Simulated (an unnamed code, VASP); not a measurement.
# Two plane-wave programs on MgSe

```xyz
2
Lattice="3.6891 0.0000 0.0000 0.0000 3.6891 0.0000 0.0000 0.0000 4.7387" Properties=species:S:1:pos:R:3 pbc="T T T"
Mg    0.0000    0.0000    0.0000
Se    1.8445    1.8445    0.0000
```

Alike in both runs: functional PBE; k mesh 4 × 4 × 4; occupations gaussian, width 0.15 eV; no spin polarisation.

The unnamed code relaxed the structure, and its values are those at the end. VASP's run is a single point on that final structure, the one shown.

|  | VASP | unnamed code |
| --- | --- | --- |
| version | VASP 6.6.1 | unnamed code |
| potentials or method | VASP PAW PBE potentials, release 64 (Mg, Se), cutoff 600 eV | scalar-relativistic, plane waves, PAW |
| valence electrons in the cell | 8 | 26 |

|  | VASP | unnamed code | unnamed code less VASP |
| --- | --- | --- | --- |
| gap on the k mesh at the Fermi level (eV) | 1.05 | 1.07 | +0.022 |
| least direct gap on the mesh (eV) | 1.05 | 1.07 | +0.022 |
| pressure (GPa) | 0.3 | 0.4 | +0.03 |

With one functional, cell and mesh, what is left measures potentials, basis and numerics. VASP's potentials hold 8 valence electrons a cell and the unnamed code's 26, so a difference there can come from the potentials and not from the codes.

The k mesh is coarse, so the values compare programs but aren't converged.

Time and hardware:

|  | unnamed code | VASP |
| --- | --- | --- |
| wall time | 8.6 s | not given |
| run on | 1 thread | 1 core |
| processor | Intel Xeon at 2.3 GHz | Intel Xeon 6975P-C (Granite Rapids) |
| launch command | `dft run input.yaml --threads 1 --pin off --max-ram 2304MiB --backend cpu --events-out ev --progress --plain --runs-dir out` | `mpirun -np 1 vasp_std > vasp.out` |

Each run was timed once on a host shared with other jobs, which can slow it. The unnamed code's time covers its whole relaxation, of 6 steps. The unnamed code was a development build. These times show the scale of the cost.
